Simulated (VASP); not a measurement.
# Ir (I4_1/amd) in VASP: a series of runs

Runs on Ir. Level: PBE. Tasks: single point, relaxation of shape and atoms at fixed volume.

All numbers are computed with VASP 6.6.1; they aren't measurements. Logs are shortened: lines on timing, memory, paths and dates and some standing lists are left out, and cuts for length are marked.

### Step 1. The cell of the first run

Symmetry: I4_1/amd, No. 141, tetragonal system. Conventional cell: a = 3.949 Å, b = 3.949 Å, c = 2.163 Å, α = 90.00°, β = 90.00°, γ = 90.00°. Within 2.7 Å of Ir (site symmetry -4m2) lie 10 Ir at 2.05 to 2.56 Å.

### Step 2. Single point, PBE (8.43 Å³/atom)

INCAR reads:

```
PREC = Accurate
ENCUT = 560
EDIFF = 1E-6
ISMEAR = -1
SIGMA = 0.05
LREAL = False
LASPH = True
NELM = 120
ALGO = Normal
ISIF = 2
LWAVE = False
LCHARG = True
GGA = PE
LELF = True
LVHAR = True
NBANDS = 24
GGA_COMPAT = False
```

KPOINTS reads:

```
Automatic mesh
0
Gamma
  18 18 18
```

POSCAR reads:

```
Ir
1.0
   -1.9744593218      1.9744593218      1.0815444614
    1.9744593218     -1.9744593218      1.0815444614
    1.9744593218      1.9744593218     -1.0815444614
Ir
2
Direct
   -0.3750000000     -0.1250000000     -0.2500000000
    0.3750000000      0.1250000000      0.2500000000
```

Potentials or basis: VASP PAW PBE potentials, release 64 (Ir_sv_GW).

Launch:

```bash
$ cat potpaw_PBE.64/Ir_sv_GW/POTCAR > POTCAR
$ mpirun -np 1 vasp_std > vasp.out
```

OUTCAR:

```text
PREC = Accurate
   ENCUT = 560
   EDIFF = 1E-6
   ISMEAR = -1
   LREAL = False
   LASPH = True
   NELM = 120
   ISIF = 2
   GGA = PE

 ion  position               nearest neighbor table
   1  0.625  0.875  0.750-   2 2.05   2 2.05   2 2.05   2 2.05   2 2.56   2 2.56   2 2.56   2 2.56

   2  0.375  0.125  0.250-   1 2.05   1 2.05   1 2.05   1 2.05   1 2.56   1 2.56   1 2.56   1 2.56

  LATTYP: Found a body centered tetragonal cell.
 ALAT       =     3.9489186436
 C/A-ratio  =     0.5477674062

  Lattice vectors:

 A1 = (  -1.9744593218,   1.9744593218,   1.0815444614)
 A2 = (   1.9744593218,  -1.9744593218,   1.0815444614)
 A3 = (   1.9744593218,   1.9744593218,  -1.0815444614)

Analysis of symmetry for initial positions (statically):
=====================================================================
 Subroutine PRICEL returns:
 Original cell was already a primitive cell.

 Routine SETGRP: Setting up the symmetry group for a
 body centered tetragonal supercell.

 Subroutine GETGRP returns: Found 16 space group operations
 (whereof  4 operations were pure point group operations)
 out of a pool of 16 trial point group operations.

The static configuration has the point symmetry C_2h.
 The point group associated with its full space group is D_4h.

Analysis of symmetry for dynamics (positions and initial velocities):
=====================================================================
 Subroutine PRICEL returns:
 Original cell was already a primitive cell.

 Routine SETGRP: Setting up the symmetry group for a
 body centered tetragonal supercell.

 Subroutine GETGRP returns: Found 16 space group operations
 (whereof  4 operations were pure point group operations)
 out of a pool of 16 trial point group operations.

The dynamic configuration has the point symmetry C_2h.
 The point group associated with its full space group is D_4h.

 Subroutine INISYM returns: Found 16 space group operations
 (whereof  4 operations are pure point group operations),
 and found     1 'primitive' translations

----------------------------------------------------------------------------------------

                                     Primitive cell

  volume of cell :      16.8656

  direct lattice vectors                    reciprocal lattice vectors
    -1.974459322  1.974459322  1.081544461     0.000000000  0.253233883  0.462301845
     1.974459322 -1.974459322  1.081544461     0.253233883  0.000000000  0.462301845
     1.974459322  1.974459322 -1.081544461     0.253233883  0.253233883  0.000000000

  length of vectors
     2.994447804  2.994447804  2.994447804     0.527115163  0.527115163  0.358126791

  position of ions in fractional coordinates (direct lattice)
     0.625000000  0.875000000  0.750000000
     0.375000000  0.125000000  0.250000000

  ion indices of the primitive-cell ions
   primitive index   ion index
                 1           1
                 2           2

----------------------------------------------------------------------------------------

 KPOINTS: Automatic mesh

Automatic generation of k-mesh.
 Grid dimensions read from file:
 generate k-points for:   18   18   18

 Generating k-lattice:

  Cartesian coordinates                     Fractional coordinates (reciprocal lattice)
     0.000000000  0.014068549  0.025683436     0.055555556  0.000000000 -0.000000000
     0.014068549  0.000000000  0.025683436     0.000000000  0.055555556 -0.000000000
     0.014068549  0.014068549  0.000000000     0.000000000  0.000000000  0.055555556

  Length of vectors
     0.029284176  0.029284176  0.019895933

  Shift w.r.t. Gamma in fractional coordinates (k-lattice)
     0.000000000  0.000000000  0.000000000

 Subroutine IBZKPT returns following result:
 ===========================================

 Found    480 irreducible k-points:

 Following reciprocal coordinates:
            Coordinates               Weight
  0.000000  0.000000  0.000000      1.000000
  0.055556  0.000000 -0.000000      8.000000
  0.111111  0.000000 -0.000000      8.000000
  0.166667  0.000000 -0.000000      8.000000
  0.222222  0.000000 -0.000000      8.000000
  0.277778  0.000000  0.000000      8.000000
[... 16 lines left out ...]
 -0.277778  0.055556  0.000000     16.000000
 -0.222222  0.055556  0.000000     16.000000
 [... further k-points ...]
   k-points           NKPTS =    480   k-points in BZ     NKDIM =    480   number of bands    NBANDS=     24
   number of dos      NEDOS =    301   number of ions     NIONS =      2
   total plane-waves  NPLWV =  13824
   dimension x,y,z NGX =    24 NGY =   24 NGZ =   24
   dimension x,y,z NGXF=    48 NGYF=   48 NGZF=   48
   ions per type =               2
   NGX,Y,Z   is equivalent  to a cutoff of  13.32, 13.32, 13.32 a.u.
   NGXF,Y,Z  is equivalent  to a cutoff of  26.65, 26.65, 26.65 a.u.
 SYSTEM =  unknown system
   PREC   = accura    normal or accurate (medium, high low for compatibility)
   ISTART =      0    job   : 0-new  1-cont  2-samecut
   ICHARG =      2    charge: 1-file 2-atom 10-const
   ISPIN  =      1    spin polarized calculation?
   LNONCOLLINEAR =      F non collinear calculations
   LSORBIT =      F    spin-orbit coupling
   LASPH  =      T    aspherical Exc in radial PAW
   ENCUT  =  560.0 eV  41.16 Ry    6.42 a.u.   5.78  5.78  5.78*2*pi/ulx,y,z
   NELM   =    120;   NELMIN=  2; NELMDL= -5     # of ELM steps
   EDIFF  = 0.1E-05   stopping-criterion for ELM
   LREAL  =      F    real-space projection
   EDIFFG = 0.1E-04   stopping-criterion for IOM
   NSW    =      0    number of steps for IOM
   IBRION =     -1    ionic relax: 0-MD 1-quasi-New 2-CG
   NFREE  =      0    steps in history (QN), initial steepest desc. (CG)
   ISIF   =      2    stress and relaxation
   ISYM   =      2    0-nonsym 1-usesym 2-fastsym
   POTIM  = 0.5000    time-step for ionic-motion
   TEBEG  =    0.0;   TEEND  =   0.0 temperature during run
   PSTRESS=    0.0 pullay stress
   NELECT =      34.0000    total number of electrons
   NUPDOWN=      -1.0000    fix difference up-down
   EMIN   =  10.00;   EMAX   =-10.00  energy-range for DOS
   EFERMI =   0.00;   METHOD = LEGACY
   ISMEAR =    -1;   SIGMA  =   0.05  broadening in eV -4-tet -1-fermi 0-gaus
   EFERMI_NEDOS =   21; number of points for ismear=-14 and -15
   IALGO  =     38    algorithm
   IMIX   =      4    mixing-type and parameters
     AMIX     =   0.40;   BMIX     =  1.00
     AMIX_MAG =   1.60;   BMIX_MAG =  1.00
  volume/ion in A,a.u.               =       8.43        56.91
  Fermi-wavevector in a.u.,A,eV,Ry     =   2.068081  3.908106 58.191563  4.276959
  Thomas-Fermi vector in A             =   3.066463
   LORBIT       =      0    0 simple, 1 ext, 2 COOP (PROOUT), +10 PAW based schemes
   GGA     = PE    functional components
   LHFCALC =     F    Hartree Fock is set to
   AEXX    =    0.0000 exact exchange contribution
   IVDW    =     0    specifies the selected vdW correction
   LEPSILON=     F    determine dielectric tensor
   LRPA    =     F    only Hartree local field effects (RPA)
 non-spin polarized calculation
  energy-cutoff  :      560.00
  volume of cell :       16.87
 maximum number of plane-waves:       520
   NGX = 11   NGY = 11   NGZ = 11

 number of electron      34.0000000 magnetization

 Free energy of the ion-electron system (eV)
  ---------------------------------------------------
  ext. energy  EPLUGINS =         0.00000000
  ---------------------------------------------------
  free energy    TOTEN  =         4.74704185 eV

  energy without entropy =        4.75570076  energy(sigma->0) =        4.75137130

 E-fermi :  25.1872     XC(G=0): -18.0345

 val. band max:       25.1862248816   @ k =   0.3333   0.0556  -0.0000
 cond. band min:      25.1963948651   @ k =  -0.1667  -0.4444   0.0556
 fundamental gap:      0.0101699835
 Fermi energy:        25.1872182493

 k-point     1 :       0.0000    0.0000    0.0000
  band No.  band energies     occupation
      1     -70.3025      2.00000
      2     -68.8262      2.00000
      3     -29.2078      2.00000
      4     -29.2078      2.00000
      5     -25.0058      2.00000
      6     -24.9388      2.00000
[... 16 lines left out ...]
     23      43.7336      0.00000
     24      50.8593      0.00000

 k-point     2 :       0.0556    0.0000   -0.0000
  band No.  band energies     occupation
      1     -70.2814      2.00000
      2     -68.8245      2.00000
      3     -29.1978      2.00000
      4     -29.1585      2.00000
      5     -25.1491      2.00000
      6     -25.0708      2.00000
[... 16 lines left out ...]
     23      44.2729      0.00000
     24      50.3515      0.00000

 k-point     3 :       0.1111    0.0000   -0.0000
  band No.  band energies     occupation
      1     -70.2208      2.00000
      2     -68.8202      2.00000
      3     -29.1701      2.00000
      4     -29.0184      2.00000
      5     -25.5294      2.00000
      6     -25.4299      2.00000
[... 16 lines left out ...]
     23      45.7076      0.00000
     24      48.8506      0.00000

 k-point     4 :       0.1667    0.0000   -0.0000
  band No.  band energies     occupation
      1     -70.1252      2.00000
      2     -68.8154      2.00000
      3     -29.1264      2.00000
      4     -28.8087      2.00000
      5     -26.0984      2.00000
      6     -25.9143      2.00000
[... 16 lines left out ...]
     23      46.6451      0.00000
     24      47.5633      0.00000

 k-point     5 :       0.2222    0.0000   -0.0000
  band No.  band energies     occupation
      1     -70.0036      2.00000
      2     -68.8125      2.00000
      3     -29.0718      2.00000
      4     -28.5749      2.00000
      5     -26.7623      2.00000
      6     -26.4331      2.00000
[... 451 lines left out ...]
 k-point    22 :      -0.3333    0.0556    0.0000
  band No.  band energies     occupation
      1     -69.8197      2.00000
      2     -68.8644      2.00000
      3     -29.0379      2.00000
      4     -28.2639      2.00000
      5     -27.5042      2.00000
      6     -26.7244      2.00000
[... 16 lines left out ...]
     23      44.3898      0.00000
     24      45.3897      0.00000

 k-point    23 :      -0.2778    0.0556    0.0000
  band No.  band energies     occupation
      1     -69.9586      2.00000
      2     -68.8597      2.00000
      3     -29.0927      2.00000
      4     -28.3704      2.00000
      5     -26.8864      2.00000
      6     -26.3746      2.00000
[... 16 lines left out ...]
     23      44.3544      0.00000
     24      45.8046      0.00000

 k-point    24 :      -0.2222    0.0556    0.0000
  band No.  band energies     occupation
      1     -70.0858      2.00000
      2     -68.8566      2.00000
      3     -29.1403      2.00000
      4     -28.6200      2.00000
      5     -26.2350      2.00000
      6     -25.8902      2.00000
[... 16 lines left out ...]
     23      45.9917      0.00000
     24      46.7724      0.00000

 [... further k-points ...]

------------------------ aborting loop because EDIFF is reached ----------------------------------------

  FORCE on cell =-STRESS in cart. coord.  units (eV):
  Direction    XX          YY          ZZ          XY          YZ          ZX
  --------------------------------------------------------------------------------------
  -------------------------------------------------------------------------------------
  Total       88.5293551     88.5293551     88.2931182     -0.0000000      0.0000000      0.0000000
  in kB     8410.0220115   8410.0220115   8387.5802164     -0.0000000      0.0000000      0.0000000
  external PRESSURE =    8402.5414132 kB  Pullay stress =       0.0000000 kB

 VOLUME and BASIS-vectors are now :
 -----------------------------------------------------------------------------
  energy-cutoff  :      560.00
  volume of cell :       16.87
      direct lattice vectors                 reciprocal lattice vectors
    -1.974459322  1.974459322  1.081544461     0.000000000  0.253233883  0.462301845
     1.974459322 -1.974459322  1.081544461     0.253233883  0.000000000  0.462301845
     1.974459322  1.974459322 -1.081544461     0.253233883  0.253233883  0.000000000

 POSITION                                       TOTAL-FORCE (eV/Angst)
 -----------------------------------------------------------------------------------
      1.97446      0.98723      0.81116        -0.000000      0.000000      0.000000
     -0.00000      0.98723      0.27039         0.000000     -0.000000     -0.000000
 -----------------------------------------------------------------------------------
    total drift:                               -0.000000      0.000000      0.000000

  FREE ENERGIE OF THE ION-ELECTRON SYSTEM (eV)
  ---------------------------------------------------
  free  energy   TOTEN  =         4.7470418516 eV

  energy  without entropy=        4.7557007583  energy(sigma->0) =        4.75137130
```

Run time: 6.7 min. Hardware: 1 thread of AMD EPYC 7R43 (Zen 3), shared host; peak memory 0.26 GiB.

The run converged, but its numbers aren't listed here, since they failed a check.

Caveat: the cell stands under pressure; spin-orbit coupling is left out, which moves the levels of the heavy elements.

(Part 1 of 2 ends here.)
